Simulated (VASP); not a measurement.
# CdTe (P3m1) in VASP: single point with PBE

Aim: the single point of CdTe with PBE.

All numbers are computed with VASP 6.6.1; they aren't measurements. Logs are shortened: lines on timing, memory, paths and dates and some standing lists are left out, and cuts for length are marked.

## Step 1: The cell of the first run

Symmetry: P3m1, No. 156, trigonal system. The conventional cell has a = 4.679 Å, b = 4.679 Å, c = 11.162 Å, α = 90.00°, β = 90.00°, γ = 120.00°. Cd (site symmetry 3m) has 4 Te at 2.57 to 2.87 Å within 3.4 Å. Within 3.8 Å of Cd (site symmetry 3m) lie 4 Te at 2.87 Å. Cd (site symmetry 3m) has 4 Te at 2.87 Å within 3.8 Å. Te (site symmetry 3m) has 4 Cd at 2.57 to 2.87 Å within 3.4 Å. Within 3.8 Å of Te (site symmetry 3m) lie 4 Cd at 2.87 Å. Te (site symmetry 3m) has 4 Cd at 2.87 Å within 3.8 Å.

## Step 2: Single point, PBE

The input, INCAR:

```
SYSTEM = CdTe
  PREC = Accurate
  ENCUT = 500
  EDIFF = 1E-6
  ISMEAR = 0
  SIGMA = 0.05
  LREAL = .FALSE.
  LASPH = .TRUE.
  NELM = 120
  ALGO = Normal
  ISIF = 2
  LWAVE = .FALSE.
  LCHARG = .FALSE.
  GGA = PE
  NBANDS = 36
  GGA_COMPAT = .FALSE.
```

The input, KPOINTS:

```
Automatic mesh
0
G
  8 8 3
  0 0 0
```

The input, POSCAR:

```
CdTe
1.0
    3.3086866844     -3.3086866844      0.0000000000
    3.3086866844      0.0000000000     -3.3086866844
    6.4441682880      6.4441682880      6.4441682880
Cd Te
3 3
Direct
    0.6666666667      0.6666666667      0.1283939545
    0.0000000000      0.0000000000      0.8129791560
    0.3333333333      0.3333333333      0.4706865553
    0.6666666667      0.6666666667      0.8985523062
    1.0000000000      1.0000000000      0.5562597055
    0.3333333333      0.3333333333      0.2139671047
```

Potentials or basis: VASP PAW PBE potentials, release 64 (Cd, Te).

Started as:

```bash
$ cat potpaw_PBE.64/Cd/POTCAR potpaw_PBE.64/Te/POTCAR > POTCAR
$ mpirun -np 1 vasp_std > vasp.out
```

OUTCAR:

```text
SYSTEM = CdTe
   PREC = Accurate
   ENCUT = 500
   EDIFF = 1E-6
   ISMEAR = 0
   LREAL = .FALSE.
   LASPH = .TRUE.
   NELM = 120
   ISIF = 2
   GGA = PE

 ion  position               nearest neighbor table
   1  0.667  0.667  0.128-   4 2.57   6 2.87   6 2.87   6 2.87
   2  0.000  0.000  0.813-   5 2.87   4 2.87   4 2.87   4 2.87
   3  0.333  0.333  0.471-   5 2.87   5 2.87   5 2.87   6 2.87
   4  0.667  0.667  0.899-   1 2.57   2 2.87   2 2.87   2 2.87
   5  0.000  0.000  0.556-   2 2.87   3 2.87   3 2.87   3 2.87
   6  0.333  0.333  0.214-   1 2.87   1 2.87   3 2.87   1 2.87

  LATTYP: Found a hexagonal cell.
 ALAT       =     4.6791895827
 C/A-ratio  =     2.3853760764

  Lattice vectors:

 A1 = (  -3.3086866844,   0.0000000000,   3.3086866844)
 A2 = (   3.3086866844,  -3.3086866844,   0.0000000000)
 A3 = (   6.4441682880,   6.4441682880,   6.4441682880)

Analysis of symmetry for initial positions (statically):
=====================================================================
 Subroutine PRICEL returns:
 Original cell was already a primitive cell.

 Routine SETGRP: Setting up the symmetry group for a
 hexagonal supercell.

 Subroutine GETGRP returns: Found  6 space group operations
 (whereof  6 operations were pure point group operations)
 out of a pool of 24 trial point group operations.

The static configuration has the point symmetry C_3v.

Analysis of symmetry for dynamics (positions and initial velocities):
=====================================================================
 Subroutine PRICEL returns:
 Original cell was already a primitive cell.

 Routine SETGRP: Setting up the symmetry group for a
 hexagonal supercell.

 Subroutine GETGRP returns: Found  6 space group operations
 (whereof  6 operations were pure point group operations)
 out of a pool of 24 trial point group operations.

The dynamic configuration has the point symmetry C_3v.

 Subroutine INISYM returns: Found  6 space group operations
 (whereof  6 operations are pure point group operations),
 and found     1 'primitive' translations

----------------------------------------------------------------------------------------

                                     Primitive cell

  volume of cell :     211.6408

  direct lattice vectors                    reciprocal lattice vectors
     3.308686684 -3.308686684  0.000000000     0.100744907 -0.201489815  0.100744907
     3.308686684  0.000000000 -3.308686684     0.100744907  0.100744907 -0.201489815
     6.444168288  6.444168288  6.444168288     0.051726355  0.051726355  0.051726355

  length of vectors
     4.679189583  4.679189583 11.161626887     0.246773617  0.246773617  0.089592674

  position of ions in fractional coordinates (direct lattice)
     0.666666667  0.666666667  0.128393954
     0.000000000  0.000000000  0.812979156
     0.333333333  0.333333333  0.470686555
     0.666666667  0.666666667  0.898552306
     0.000000000  0.000000000  0.556259705
     0.333333333  0.333333333  0.213967105

  ion indices of the primitive-cell ions
   primitive index   ion index
                 1           1
                 2           2
                 3           3
                 4           4
                 5           5
                 6           6

----------------------------------------------------------------------------------------

 KPOINTS: Automatic mesh

Automatic generation of k-mesh.
 Grid dimensions read from file:
 generate k-points for:    8    8    3

 Generating k-lattice:

  Cartesian coordinates                     Fractional coordinates (reciprocal lattice)
     0.012593113 -0.025186227  0.012593113     0.125000000  0.000000000  0.000000000
     0.012593113  0.012593113 -0.025186227     0.000000000  0.125000000  0.000000000
     0.017242118  0.017242118  0.017242118     0.000000000  0.000000000  0.333333333

  Length of vectors
     0.030846702  0.030846702  0.029864225

  Shift w.r.t. Gamma in fractional coordinates (k-lattice)
     0.000000000  0.000000000  0.000000000

 Subroutine IBZKPT returns following result:
 ===========================================

 Found     25 irreducible k-points:

 Following reciprocal coordinates:
            Coordinates               Weight
  0.000000  0.000000  0.000000      1.000000
  0.125000  0.000000  0.000000      6.000000
  0.250000  0.000000  0.000000      6.000000
  0.375000  0.000000  0.000000      6.000000
  0.500000  0.000000  0.000000      3.000000
  0.250000  0.125000  0.000000      6.000000
[... 16 lines left out ...]
  0.375000  0.500000  0.333333     12.000000
  0.500000  0.250000  0.333333     12.000000
   k-points           NKPTS =     25   k-points in BZ     NKDIM =     25   number of bands    NBANDS=     36
   number of dos      NEDOS =    301   number of ions     NIONS =      6
   total plane-waves  NPLWV = 108864
   dimension x,y,z NGX =    36 NGY =   36 NGZ =   84
   dimension x,y,z NGXF=    72 NGYF=   72 NGZF=  168
   ions per type =               3   3
   NGX,Y,Z   is equivalent  to a cutoff of  12.79, 12.79, 12.51 a.u.
   NGXF,Y,Z  is equivalent  to a cutoff of  25.58, 25.58, 25.02 a.u.
 SYSTEM =  CdTe
   PREC   = accura    normal or accurate (medium, high low for compatibility)
   ISTART =      0    job   : 0-new  1-cont  2-samecut
   ICHARG =      2    charge: 1-file 2-atom 10-const
   ISPIN  =      1    spin polarized calculation?
   LNONCOLLINEAR =      F non collinear calculations
   LSORBIT =      F    spin-orbit coupling
   LASPH  =      T    aspherical Exc in radial PAW
   ENCUT  =  500.0 eV  36.75 Ry    6.06 a.u.   8.53  8.53 20.35*2*pi/ulx,y,z
   NELM   =    120;   NELMIN=  2; NELMDL= -5     # of ELM steps
   EDIFF  = 0.1E-05   stopping-criterion for ELM
   LREAL  =      F    real-space projection
   EDIFFG = 0.1E-04   stopping-criterion for IOM
   NSW    =      0    number of steps for IOM
   IBRION =     -1    ionic relax: 0-MD 1-quasi-New 2-CG
   NFREE  =      0    steps in history (QN), initial steepest desc. (CG)
   ISIF   =      2    stress and relaxation
   ISYM   =      2    0-nonsym 1-usesym 2-fastsym
   POTIM  = 0.5000    time-step for ionic-motion
   TEBEG  =    0.0;   TEEND  =   0.0 temperature during run
   PSTRESS=    0.0 pullay stress
   NELECT =      54.0000    total number of electrons
   NUPDOWN=      -1.0000    fix difference up-down
   EMIN   =  10.00;   EMAX   =-10.00  energy-range for DOS
   EFERMI =   0.00;   METHOD = LEGACY
   ISMEAR =     0;   SIGMA  =   0.05  broadening in eV -4-tet -1-fermi 0-gaus
   EFERMI_NEDOS =   21; number of points for ismear=-14 and -15
   IALGO  =     38    algorithm
   IMIX   =      4    mixing-type and parameters
     AMIX     =   0.40;   BMIX     =  1.00
     AMIX_MAG =   1.60;   BMIX_MAG =  1.00
  volume/ion in A,a.u.               =      35.27       238.04
  Fermi-wavevector in a.u.,A,eV,Ry     =   1.038340  1.962178 14.669123  1.078150
  Thomas-Fermi vector in A             =   2.172820
   LORBIT       =      0    0 simple, 1 ext, 2 COOP (PROOUT), +10 PAW based schemes
   GGA     = PE    functional components
   LHFCALC =     F    Hartree Fock is set to
   AEXX    =    0.0000 exact exchange contribution
   IVDW    =     0    specifies the selected vdW correction
   LEPSILON=     F    determine dielectric tensor
   LRPA    =     F    only Hartree local field effects (RPA)
 non-spin polarized calculation
 Gauss-broadening in eV      SIGMA  =   0.05
  energy-cutoff  :      500.00
  volume of cell :      211.64
 maximum number of plane-waves:      5417
 NGX is ok and might be reduce to    36
   NGX = 17   NGY = 17   NGZ = 41

 number of electron      54.0000000 magnetization

 Free energy of the ion-electron system (eV)
  ---------------------------------------------------
  ext. energy  EPLUGINS =         0.00000000
  ---------------------------------------------------
  free energy    TOTEN  =       -14.17735625 eV

  energy without entropy =      -14.17735625  energy(sigma->0) =      -14.17735625

 E-fermi :   2.3026     XC(G=0):  -8.4221

 val. band max:        2.0521704463   @ k =   0.0000   0.0000   0.0000
 cond. band min:       2.6806261582   @ k =   0.0000   0.0000   0.0000
 fundamental gap:      0.6284557118
 Fermi energy:         2.3026314830

 k-point     1 :       0.0000    0.0000    0.0000
  band No.  band energies     occupation
      1      -9.1705      2.00000
      2      -8.6765      2.00000
      3      -8.5098      2.00000
      4      -6.2418      2.00000
      5      -6.2246      2.00000
      6      -6.2246      2.00000
[... 28 lines left out ...]
     35       7.1579      0.00000
     36       7.2688      0.00000

 k-point     2 :       0.1250    0.0000    0.0000
  band No.  band energies     occupation
      1      -9.1335      2.00000
      2      -8.6445      2.00000
      3      -8.4837      2.00000
      4      -6.2436      2.00000
      5      -6.2148      2.00000
      6      -6.1959      2.00000
[... 28 lines left out ...]
     35       7.1086      0.00000
     36       7.3105      0.00000

 k-point     3 :       0.2500    0.0000    0.0000
  band No.  band energies     occupation
      1      -9.0440      2.00000
      2      -8.5657      2.00000
      3      -8.4226      2.00000
      4      -6.2410      2.00000
      5      -6.1927      2.00000
      6      -6.1429      2.00000
[... 28 lines left out ...]
     35       7.4168      0.00000
     36       7.7104      0.00000
[... 742 lines left out ...]
 k-point    23 :       0.3750    0.5000    0.3333
  band No.  band energies     occupation
      1      -8.9195      2.00000
      2      -8.4500      2.00000
      3      -8.3427      2.00000
      4      -6.2297      2.00000
      5      -6.1662      2.00000
      6      -6.1048      2.00000
[... 28 lines left out ...]
     35       7.7958      0.00000
     36       8.7918      0.00000

 k-point    24 :       0.5000    0.2500    0.3333
  band No.  band energies     occupation
      1      -8.9200      2.00000
      2      -8.4501      2.00000
      3      -8.3433      2.00000
      4      -6.2251      2.00000
      5      -6.1638      2.00000
      6      -6.1036      2.00000
[... 28 lines left out ...]
     35       7.6286      0.00000
     36       8.0427      0.00000

 [... further k-points ...]
[... 5 lines left out ...]
  --------------------------------------------------------------------------------------
  -------------------------------------------------------------------------------------
  Total        2.1718179      2.1718179      2.1718179      1.6609641      1.6609641      1.6609641
  in kB       16.4412399     16.4412399     16.4412399     12.5739405     12.5739405     12.5739405
  external PRESSURE =      16.4412399 kB  Pullay stress =       0.0000000 kB

 VOLUME and BASIS-vectors are now :
 -----------------------------------------------------------------------------
  energy-cutoff  :      500.00
  volume of cell :      211.64
      direct lattice vectors                 reciprocal lattice vectors
     3.308686684 -3.308686684  0.000000000     0.100744907 -0.201489815  0.100744907
     3.308686684  0.000000000 -3.308686684     0.100744907  0.100744907 -0.201489815
     6.444168288  6.444168288  6.444168288     0.051726355  0.051726355  0.051726355

 POSITION                                       TOTAL-FORCE (eV/Angst)
 -----------------------------------------------------------------------------------
      5.23897     -1.37840     -1.37840         1.060564      1.060564      1.060564
      5.23897      5.23897      5.23897        -0.084164     -0.084164     -0.084164
      5.23897      1.93029      1.93029        -0.049346     -0.049346     -0.049346
     10.20200      3.58463      3.58463        -1.142707     -1.142707     -1.142707
      3.58463      3.58463      3.58463         0.049057      0.049057      0.049057
      3.58463      0.27594      0.27594         0.166596      0.166596      0.166596
 -----------------------------------------------------------------------------------
    total drift:                               -0.000080     -0.000080     -0.000080

  FREE ENERGIE OF THE ION-ELECTRON SYSTEM (eV)
  ---------------------------------------------------
  free  energy   TOTEN  =       -14.1773562523 eV

  energy  without entropy=      -14.1773562523  energy(sigma->0) =      -14.17735625
```

It took 4.2 min on 1 thread of Intel Xeon 6975P-C, shared host; peak memory 0.4 GiB.

Results:

```yaml
Free_energy: -14.1774 eV
Pressure: 1.6 GPa
Largest_force: 1.979 eV/Å
Band_gap_on_the_k_mesh: 0.63 eV, direct
```

Forces on the atoms (eV/Å):
```
Cd   1.061  1.061  1.061
Cd  -0.084 -0.084 -0.084
Cd  -0.049 -0.049 -0.049
Te  -1.143 -1.143 -1.143
Te   0.049  0.049  0.049
Te   0.167  0.167  0.167
```

Stress tensor (GPa, compression positive):
```
1.64 1.26 1.26
1.26 1.64 1.26
1.26 1.26 1.64
```

Levels at points of the mesh, in eV from the valence-band top:
| k point | band 24 | band 25 | band 26 | band 27 | band 28 | band 29 | band 30 | band 31 |
| --- | --- | --- | --- | --- | --- | --- | --- | --- |
| (0.00, 0.00, 0.00) | -0.55 | -0.01 | -0.01 | 0.00 | 0.63 | 1.75 | 1.89 | 4.48 |
| (0.50, 0.00, 0.00) | -1.63 | -1.49 | -1.11 | -0.91 | 2.50 | 2.64 | 2.66 | 2.96 |

Caveat: spin-orbit coupling is left out, which moves the levels of the heavy elements; forces of over 1 eV/Å act on the atoms, so gaps and moduli don't describe the material at rest. A hybrid or GW would open this gap; PBE tends to underestimate it.
